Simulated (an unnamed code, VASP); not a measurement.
# Two plane-wave programs on Mo

```
CELL_PARAMETERS angstrom
2.74234 0.00000 0.00000
1.37117 -2.37493 -2.49207
1.37117 2.37493 -2.49207
ATOMIC_POSITIONS crystal
Mo 0.87763 0.25000 0.25000
Mo 0.12237 0.75000 0.75000
```

Change from the starting cell: mode 4 (31.8 1/cm) frozen in, largest displacement +0.350 Å.

Alike in both runs: task single point; functional PBEsol; k mesh 24 × 24 × 24; occupations gaussian, width 0.15 eV; no spin polarisation.

```csv
,VASP,unnamed code
version,VASP 6.6.1,unnamed code
potentials or method,"VASP PAW PBE potentials, release 64 (Mo_sv)","scalar-relativistic, plane waves, PAW"
plane-wave cutoff (eV),520,420
valence electrons in the cell,28,28
```

```csv
,VASP,unnamed code,unnamed code less VASP
gap on the k mesh at the Fermi level (eV),none,none,-
pressure (GPa),3.3,2.6,-0.65
"traceless stress, the component that is largest in VASP (GPa)",10.71,10.46,-0.250
rms of the force components (eV/Å),0.018,0.023,+0.0048
```

VASP's potentials were made for PBE, not for PBEsol. Atom by atom the forces differ by 0.005 eV/Å (rms over components). A gap of «none» marks a metal or a gap that the smearing closes.

How long it took:

- unnamed code: 15 s of wall time on 2 threads of an Intel Xeon 6975P-C (Granite Rapids), started by `dft run input.yaml --threads 2 --pin off --max-ram 5120MiB --backend cpu --events-out ev --progress --plain --runs-dir out`.

Each time is that of a single run on a host shared with other jobs, which can slow it. A run may also have computed things that aren't shown. The unnamed code was a development build.
